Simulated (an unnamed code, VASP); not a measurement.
# InGaAs2 in VASP and in the unnamed code

INCAR

```
SYSTEM = InGaAs2
ALGO = Normal ; EDIFF = 1E-6
ENCUT = 500 ; GGA = PS
GGA_COMPAT = .False. ; ISIF = 2
ISMEAR = 0 ; LASPH = .True.
LCHARG = .False. ; LREAL = .False.
LWAVE = .False. ; NBANDS = 26
NELM = 120 ; PREC = Accurate
SIGMA = 0.15
```

Contents of KPOINTS:

```
k-points
0
Gamma
  12 12 12
  0 0 0
```

POSCAR

```
InGaAs2
1.0
    2.0247000000      1.1689610900      7.6256000000
   -2.0247000000      1.1689610900      7.6256000000
    0.0000000000     -2.3379221800      7.6256000000
In Ga As
1 1 2
Direct
    0.6243506465      0.6243506465      0.6243506465
    0.1249907377      0.1249907377      0.1249907377
    0.0052661235      0.0052661235      0.0052661235
    0.4953934923      0.4953934923      0.4953934923
```

Input for the unnamed code:

```yaml
crystal:
  lattice:
    - [2.0247, 1.16896109, 7.6256]
    - [-2.0247, 1.16896109, 7.6256]
    - [0.0, -2.33792218, 7.6256]
  atoms:
    - { symbol: In, position: [0.6243506465, 0.6243506465, 0.6243506465] }
    - { symbol: Ga, position: [0.1249907377, 0.1249907377, 0.1249907377] }
    - { symbol: As, position: [0.0052661235, 0.0052661235, 0.0052661235] }
    - { symbol: As, position: [0.4953934923, 0.4953934923, 0.4953934923] }
basis:
  ecutwfc: 420
kpoints:
  mp_grid: { grid: [12, 12, 12] }
hamiltonian:
  xc: pbesol
  pseudopotentials: { kind: paw, paw: { folder: soft_1 } }
scf:
  occupations: { method: gaussian, width: 0.15 }
output:
  forces: true
  stress: true
  eigenvalues: true
```

Alike in both runs: task single point; functional PBEsol; k mesh 12 × 12 × 12; occupations gaussian, width 0.15 eV; no spin polarisation.

|  | VASP | unnamed code |
| --- | --- | --- |
| version | VASP 6.6.1 | unnamed code |
| potentials or method | VASP PAW PBE potentials, release 64 (In_d, Ga_d, As) | scalar-relativistic, plane waves, PAW |
| plane-wave cutoff (eV) | 500 | 420 |
| valence electrons in the cell | 36 | 56 |

The unnamed code gave:

- gap on the k mesh at the Fermi level (eV): none
- pressure (GPa): -1.9
- traceless stress, the component that is largest in VASP (GPa): -7.66
- rms of the force components (eV/Å): 0.229

Task: Which values does VASP return?

Result: gap on the k mesh at the Fermi level (eV): none; pressure (GPa): -1.9; traceless stress, the component that is largest in VASP (GPa): -7.71; rms of the force components (eV/Å): 0.234.

VASP's potentials were made for PBE, not for PBEsol, and the unnamed code warns of the same on its side. Atom by atom the forces differ by 0.005 eV/Å (rms over components). A gap of «none» marks a metal or a gap that the smearing closes. The functional is the same, so the differences come from potentials, cutoffs and numerics. VASP's potentials hold 36 valence electrons a cell and the unnamed code's 56, so a difference there can come from the potentials and not from the codes.

Run times:

- unnamed code: 68 s of wall time on 2 threads of an Arm Neoverse N1, started by `dft run input.yaml --threads 2 --pin off --max-ram 4096MiB --backend cpu --events-out ev --progress --plain --runs-dir out`.

Each run was timed once on a host shared with other jobs, which can slow it. A run may also have computed things that aren't shown. The unnamed code was a development build. These times show the scale of the cost.
